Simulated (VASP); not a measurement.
# CaF2 (Fm-3m) in VASP: further runs

The runs below take CaF2 through single point, relaxation of cell and atoms, with PBE.

All numbers are computed with VASP 6.6.1; they aren't measurements. Logs are shortened: lines on timing, memory, paths and dates and some standing lists are left out, and cuts for length are marked.

**1. The cell of the first run**

It takes space group Fm-3m (No. 225, cubic). The conventional cell has a = 5.245 Å, b = 5.245 Å, c = 5.245 Å, α = 90.00°, β = 90.00°, γ = 90.00°. Ca (site symmetry m-3m) has 8 F at 2.27 Å within 3.0 Å. F (site symmetry -43m) has 4 Ca at 2.27 Å and 6 F at 2.62 Å within 3.0 Å.

**2. Single point, PBE**

INCAR reads:

```
PREC = Accurate
ENCUT = 600
EDIFF = 1E-6
ISMEAR = 0
SIGMA = 0.01
LREAL = False
LASPH = True
NELM = 120
ALGO = Normal
ISIF = 2
LWAVE = False
LCHARG = False
GGA = PE
NBANDS = 19
GGA_COMPAT = False
```

KPOINTS reads:

```
Automatic mesh
0
Gamma
  8 8 8
```

POSCAR reads:

```
CaF2
1.0
    0.0000000000      2.6227068080      2.6227068080
    2.6227068080      0.0000000000      2.6227068080
    2.6227068080      2.6227068080      0.0000000000
Ca F
1 2
Direct
    0.0000000000      0.0000000000      0.0000000000
    0.2500000000      0.2500000000      0.2500000000
    0.7500000000      0.7500000000      0.7500000000
```

Potentials or basis: VASP PAW PBE potentials, release 64 (Ca_sv, F).

The run is started by

```console
$ cat potpaw_PBE.64/Ca_sv/POTCAR potpaw_PBE.64/F/POTCAR > POTCAR
$ mpirun -np 1 vasp_std > vasp.out
```

OUTCAR:

```text
PREC = Accurate
   ENCUT = 600
   EDIFF = 1E-6
   ISMEAR = 0
   LREAL = False
   LASPH = True
   NELM = 120
   ISIF = 2
   GGA = PE

 ion  position               nearest neighbor table
   1  0.000  0.000  0.000-   3 2.27   3 2.27   3 2.27   2 2.27   3 2.27   2 2.27   2 2.27   2 2.27

   2  0.250  0.250  0.250-   1 2.27   1 2.27   1 2.27   1 2.27
   3  0.750  0.750  0.750-   1 2.27   1 2.27   1 2.27   1 2.27

  LATTYP: Found a face centered cubic cell.
 ALAT       =     5.2454136160

  Lattice vectors:

 A1 = (   0.0000000000,   2.6227068080,   2.6227068080)
 A2 = (   2.6227068080,   0.0000000000,   2.6227068080)
 A3 = (   2.6227068080,   2.6227068080,   0.0000000000)

Analysis of symmetry for initial positions (statically):
=====================================================================
 Subroutine PRICEL returns:
 Original cell was already a primitive cell.

 Routine SETGRP: Setting up the symmetry group for a
 face centered cubic supercell.

 Subroutine GETGRP returns: Found 48 space group operations
 (whereof 48 operations were pure point group operations)
 out of a pool of 48 trial point group operations.

The static configuration has the point symmetry O_h .

Analysis of symmetry for dynamics (positions and initial velocities):
=====================================================================
 Subroutine PRICEL returns:
 Original cell was already a primitive cell.

 Routine SETGRP: Setting up the symmetry group for a
 face centered cubic supercell.

 Subroutine GETGRP returns: Found 48 space group operations
 (whereof 48 operations were pure point group operations)
 out of a pool of 48 trial point group operations.

The dynamic configuration has the point symmetry O_h .

 Subroutine INISYM returns: Found 48 space group operations
 (whereof 48 operations are pure point group operations),
 and found     1 'primitive' translations

----------------------------------------------------------------------------------------

                                     Primitive cell

  volume of cell :      36.0811

  direct lattice vectors                    reciprocal lattice vectors
     0.000000000  2.622706808  2.622706808    -0.190642735  0.190642735  0.190642735
     2.622706808  0.000000000  2.622706808     0.190642735 -0.190642735  0.190642735
     2.622706808  2.622706808  0.000000000     0.190642735  0.190642735 -0.190642735

  length of vectors
     3.709067538  3.709067538  3.709067538     0.330202904  0.330202904  0.330202904

  position of ions in fractional coordinates (direct lattice)
     0.000000000  0.000000000  0.000000000
     0.250000000  0.250000000  0.250000000
     0.750000000  0.750000000  0.750000000

  ion indices of the primitive-cell ions
   primitive index   ion index
                 1           1
                 2           2
                 3           3

----------------------------------------------------------------------------------------

 KPOINTS: Automatic mesh

Automatic generation of k-mesh.
 Grid dimensions read from file:
 generate k-points for:    8    8    8

 Generating k-lattice:

  Cartesian coordinates                     Fractional coordinates (reciprocal lattice)
    -0.023830342  0.023830342  0.023830342     0.125000000  0.000000000  0.000000000
     0.023830342 -0.023830342  0.023830342     0.000000000  0.125000000  0.000000000
     0.023830342  0.023830342 -0.023830342     0.000000000  0.000000000  0.125000000

  Length of vectors
     0.041275363  0.041275363  0.041275363

  Shift w.r.t. Gamma in fractional coordinates (k-lattice)
     0.000000000  0.000000000  0.000000000

 Subroutine IBZKPT returns following result:
 ===========================================

 Found     29 irreducible k-points:

 Following reciprocal coordinates:
            Coordinates               Weight
  0.000000  0.000000  0.000000      1.000000
  0.125000  0.000000  0.000000      8.000000
  0.250000  0.000000  0.000000      8.000000
  0.375000  0.000000  0.000000      8.000000
  0.500000  0.000000  0.000000      4.000000
  0.125000  0.125000  0.000000      6.000000
[... 16 lines left out ...]
  0.500000  0.250000  0.125000     48.000000
 -0.375000  0.250000  0.125000     24.000000
 [... further k-points ...]
   k-points           NKPTS =     29   k-points in BZ     NKDIM =     29   number of bands    NBANDS=     19
   number of dos      NEDOS =    301   number of ions     NIONS =      3
   total plane-waves  NPLWV =  27000
   dimension x,y,z NGX =    30 NGY =   30 NGZ =   30
   dimension x,y,z NGXF=    60 NGYF=   60 NGZF=   60
   ions per type =               1   2
   NGX,Y,Z   is equivalent  to a cutoff of  13.45, 13.45, 13.45 a.u.
   NGXF,Y,Z  is equivalent  to a cutoff of  26.89, 26.89, 26.89 a.u.
 SYSTEM =  unknown system
   PREC   = accura    normal or accurate (medium, high low for compatibility)
   ISTART =      0    job   : 0-new  1-cont  2-samecut
   ICHARG =      2    charge: 1-file 2-atom 10-const
   ISPIN  =      1    spin polarized calculation?
   LNONCOLLINEAR =      F non collinear calculations
   LSORBIT =      F    spin-orbit coupling
   LASPH  =      T    aspherical Exc in radial PAW
   ENCUT  =  600.0 eV  44.10 Ry    6.64 a.u.   7.41  7.41  7.41*2*pi/ulx,y,z
   NELM   =    120;   NELMIN=  2; NELMDL= -5     # of ELM steps
   EDIFF  = 0.1E-05   stopping-criterion for ELM
   LREAL  =      F    real-space projection
   EDIFFG = 0.1E-04   stopping-criterion for IOM
   NSW    =      0    number of steps for IOM
   IBRION =     -1    ionic relax: 0-MD 1-quasi-New 2-CG
   NFREE  =      0    steps in history (QN), initial steepest desc. (CG)
   ISIF   =      2    stress and relaxation
   ISYM   =      2    0-nonsym 1-usesym 2-fastsym
   POTIM  = 0.5000    time-step for ionic-motion
   TEBEG  =    0.0;   TEEND  =   0.0 temperature during run
   PSTRESS=    0.0 pullay stress
   NELECT =      24.0000    total number of electrons
   NUPDOWN=      -1.0000    fix difference up-down
   EMIN   =  10.00;   EMAX   =-10.00  energy-range for DOS
   EFERMI =   0.00;   METHOD = LEGACY
   ISMEAR =     0;   SIGMA  =   0.01  broadening in eV -4-tet -1-fermi 0-gaus
   EFERMI_NEDOS =   21; number of points for ismear=-14 and -15
   IALGO  =     38    algorithm
   IMIX   =      4    mixing-type and parameters
     AMIX     =   0.40;   BMIX     =  1.00
     AMIX_MAG =   1.60;   BMIX_MAG =  1.00
  volume/ion in A,a.u.               =      12.03        81.16
  Fermi-wavevector in a.u.,A,eV,Ry     =   1.429066  2.700542 27.786206  2.042229
  Thomas-Fermi vector in A             =   2.549060
   LORBIT       =      0    0 simple, 1 ext, 2 COOP (PROOUT), +10 PAW based schemes
   GGA     = PE    functional components
   LHFCALC =     F    Hartree Fock is set to
   AEXX    =    0.0000 exact exchange contribution
   IVDW    =     0    specifies the selected vdW correction
   LEPSILON=     F    determine dielectric tensor
   LRPA    =     F    only Hartree local field effects (RPA)
 non-spin polarized calculation
 Gauss-broadening in eV      SIGMA  =   0.01
  energy-cutoff  :      600.00
  volume of cell :       36.08
 maximum number of plane-waves:      1243
 NGX is ok and might be reduce to    30
   NGX = 15   NGY = 15   NGZ = 15

 number of electron      24.0000021 magnetization

 Free energy of the ion-electron system (eV)
  ---------------------------------------------------
  ext. energy  EPLUGINS =         0.00000000
  ---------------------------------------------------
  free energy    TOTEN  =       -17.06694196 eV

  energy without entropy =      -17.06694196  energy(sigma->0) =      -17.06694196

 E-fermi :  -0.1410     XC(G=0): -10.2503

 val. band max:       -0.2684102182   @ k =   0.5000   0.5000   0.0000
 cond. band min:       7.7624568511   @ k =   0.0000   0.0000   0.0000
 fundamental gap:      8.0308670693
 Fermi energy:        -0.1409815195

 k-point     1 :       0.0000    0.0000    0.0000
  band No.  band energies     occupation
      1     -35.7372      2.00000
      2     -20.5169      2.00000
      3     -19.5505      2.00000
      4     -16.6669      2.00000
      5     -16.6669      2.00000
      6     -16.6669      2.00000
[... 11 lines left out ...]
     18      11.9478      0.00000
     19      17.7173      0.00000

 k-point     2 :       0.1250    0.0000    0.0000
  band No.  band energies     occupation
      1     -35.7277      2.00000
      2     -20.5706      2.00000
      3     -19.6040      2.00000
      4     -16.6774      2.00000
      5     -16.6774      2.00000
      6     -16.5821      2.00000
[... 11 lines left out ...]
     18      11.8920      0.00000
     19      17.0278      0.00000

 k-point     3 :       0.2500    0.0000    0.0000
  band No.  band energies     occupation
      1     -35.7045      2.00000
      2     -20.6650      2.00000
      3     -19.7741      2.00000
      4     -16.7023      2.00000
      5     -16.7023      2.00000
      6     -16.3644      2.00000
[... 11 lines left out ...]
     18      11.7595      0.00000
     19      15.7971      0.00000

 k-point     4 :       0.3750    0.0000    0.0000
  band No.  band energies     occupation
      1     -35.6811      2.00000
      2     -20.7090      2.00000
      3     -19.9959      2.00000
      4     -16.7270      2.00000
      5     -16.7270      2.00000
      6     -16.1349      2.00000
[... 11 lines left out ...]
     18      11.6309      0.00000
     19      15.0173      0.00000

 k-point     5 :       0.5000    0.0000    0.0000
  band No.  band energies     occupation
      1     -35.6714      2.00000
      2     -20.7072      2.00000
      3     -20.1072      2.00000
      4     -16.7372      2.00000
      5     -16.7372      2.00000
      6     -16.0375      2.00000
[... 11 lines left out ...]
     18      11.5793      0.00000
     19      14.9313      0.00000
[... 334 lines left out ...]
      2     -20.9649      2.00000
      3     -19.9602      2.00000
      4     -16.8434      2.00000
      5     -16.8434      2.00000
      6     -15.7890      2.00000
[... 11 lines left out ...]
     18      14.3340      0.00000
     19      15.7835      0.00000

 k-point    22 :       0.3750    0.2500    0.1250
  band No.  band energies     occupation
      1     -35.6871      2.00000
      2     -20.7299      2.00000
      3     -19.8952      2.00000
      4     -16.7398      2.00000
      5     -16.6585      2.00000
      6     -16.2518      2.00000
[... 11 lines left out ...]
     18      11.8970      0.00000
     19      16.4028      0.00000

 k-point    23 :       0.5000    0.2500    0.1250
  band No.  band energies     occupation
      1     -35.6683      2.00000
      2     -20.6993      2.00000
      3     -20.1561      2.00000
      4     -16.7679      2.00000
      5     -16.5405      2.00000
      6     -16.1757      2.00000
[... 11 lines left out ...]
     18      12.5983      0.00000
     19      15.8383      0.00000

 k-point    24 :      -0.3750    0.2500    0.1250
  band No.  band energies     occupation
      1     -35.6605      2.00000
      2     -20.6218      2.00000
      3     -20.3316      2.00000
      4     -16.7803      2.00000
      5     -16.4787      2.00000
      6     -16.1516      2.00000
[... 11 lines left out ...]
     18      13.1244      0.00000
     19      15.4581      0.00000

 [... further k-points ...]
[... 5 lines left out ...]
  --------------------------------------------------------------------------------------
  -------------------------------------------------------------------------------------
  Total        3.7217270      3.7217270      3.7217270     -0.0000000      0.0000000     -0.0000000
  in kB      165.2630882    165.2630882    165.2630882     -0.0000000      0.0000000     -0.0000000
  external PRESSURE =     165.2630882 kB  Pullay stress =       0.0000000 kB

 VOLUME and BASIS-vectors are now :
 -----------------------------------------------------------------------------
  energy-cutoff  :      600.00
  volume of cell :       36.08
      direct lattice vectors                 reciprocal lattice vectors
     0.000000000  2.622706808  2.622706808    -0.190642735  0.190642735  0.190642735
     2.622706808  0.000000000  2.622706808     0.190642735 -0.190642735  0.190642735
     2.622706808  2.622706808  0.000000000     0.190642735  0.190642735 -0.190642735

 POSITION                                       TOTAL-FORCE (eV/Angst)
 -----------------------------------------------------------------------------------
      0.00000      0.00000      0.00000         0.000000      0.000000     -0.000000
      1.31135      1.31135      1.31135         0.000000      0.000000      0.000000
      3.93406      3.93406      3.93406        -0.000000     -0.000000     -0.000000
 -----------------------------------------------------------------------------------
    total drift:                                0.000000     -0.000000      0.000000

  FREE ENERGIE OF THE ION-ELECTRON SYSTEM (eV)
  ---------------------------------------------------
  free  energy   TOTEN  =       -17.0669419551 eV

  energy  without entropy=      -17.0669419551  energy(sigma->0) =      -17.06694196
```

Wall time 16 s (1 thread of Intel Xeon 6975P-C (Granite Rapids), shared host); peak memory 0.17 GiB.

Results:

```
Free energy            : -17.0669 eV
Pressure               : 16.5 GPa
Band gap on the k mesh : 8.03 eV, indirect (least direct gap 8.31 eV)
```

**3. Relaxation of cell and atoms, PBE, target pressure 16 GPa, at which the enthalpy is minimised**

This run uses another cell than the first one, of 13.95 Å³/atom, 1.160 times its volume.

INCAR reads:

```
SYSTEM = CaF2
PREC     = Accurate       ! precision mode
ENCUT    = 600            ! plane-wave cutoff, eV
EDIFF    = 1E-7           ! SCF threshold, eV
ISMEAR   = 0              ! smearing method
SIGMA    = 0.01           ! smearing width, eV
LREAL    = .FALSE.        ! projectors in reciprocal space
LASPH    = .TRUE.         ! aspherical terms in the spheres
NELM     = 120            ! most SCF steps
ALGO     = Normal         ! electronic algorithm
ISIF     = 3              ! what is computed and relaxed
LWAVE    = .FALSE.        ! write WAVECAR
LCHARG   = .FALSE.        ! write CHGCAR
GGA      = PE             ! functional
IBRION   = 2              ! ionic algorithm
NSW      = 80             ! ionic steps
EDIFFG   = -0.001         ! ionic threshold
PSTRESS  = 160.0        
GGA_COMPAT= .FALSE.      
NELMIN   = 4
```

KPOINTS reads:

```
Automatic mesh
0
G
  8 8 8
  0 0 0
```

POSCAR reads:

```
CaF2
1.0
    0.0000000000      2.7554419808      2.7554419808
    2.7554419808      0.0000000000      2.7554419808
    2.7554419808      2.7554419808      0.0000000000
Ca F
1 2
Direct
    0.0000000000      0.0000000000      0.0000000000
    0.2500000000      0.2500000000      0.2500000000
    0.7500000000      0.7500000000      0.7500000000
```

Potentials or basis: VASP PAW PBE potentials, release 64 (Ca_sv, F).

The run is started by

```console
$ cat potpaw_PBE.64/Ca_sv/POTCAR potpaw_PBE.64/F/POTCAR > POTCAR
$ mpirun -np 1 vasp_std > vasp.out
```

Run time: 78 s. Hardware: 1 thread of Intel Xeon 6975P-C (Granite Rapids), shared host; peak memory 0.18 GiB.

Results (log left out):

| Item | Value |
| --- | --- |
| Free energy | -17.0962 eV |
| Relaxed volume | 12.06 Å³/atom |
| Relaxed cell | a = 3.712 Å, b = 3.712 Å, c = 3.712 Å, α = 60.00°, β = 60.00°, γ = 60.00° |
| Space group after relaxing (to 0.05 Å) | Fm-3m (No. 225) |
| Energy change on relaxing (the enthalpy is what falls) | +82.8 meV/atom |
| Ionic steps | 8 |
| Pressure after relaxing | 16.0 GPa |
| Band gap on the k mesh | 8.02 eV, indirect (least direct gap 8.29 eV) |

The path:
```
step  energy change (eV)  largest force (eV/Å)  pressure (GPa)  volume (Å³)
   1              0.0000                0.0000            0.10        41.84
   2              0.5309                0.0000           26.23        34.01
   3              0.2483                0.0000           15.96        36.18
   4              0.2591                0.0000           16.43        36.07
   5              0.2432                0.0000           15.76        36.23
   6              0.2489                0.0000           16.03        36.17
   7              0.2483                0.0000           15.98        36.18
   8              0.2485                0.0000           15.99        36.18
```

Final structure:
```xyz
3
Lattice="0.0000 2.6251 2.6251 2.6251 0.0000 2.6251 2.6251 2.6251 0.0000" Properties=species:S:1:pos:R:3 pbc="T T T"
Ca    0.0000    2.6251    2.6251
F     1.3125    1.3125    1.3125
F     3.9376    3.9376    3.9376
```

Levels at points of the mesh, in eV from the valence-band top:
```tsv
k point	band 9	band 10	band 11	band 12	band 13	band 14	band 15	band 16
(0.00, 0.00, 0.00)	-2.51	-0.28	-0.28	-0.28	8.02	9.61	9.61	12.20
(0.50, 0.00, 0.00)	-1.43	-1.38	-0.91	-0.91	9.90	9.90	10.54	11.34
(0.50, 0.50, 0.00)	-1.80	-0.44	-0.44	0.00	8.44	10.22	10.73	11.68
```

Caveat: the cell is relaxed towards a set pressure, so the enthalpy falls and the energy may rise. A hybrid or GW would open this gap; PBE tends to underestimate it.
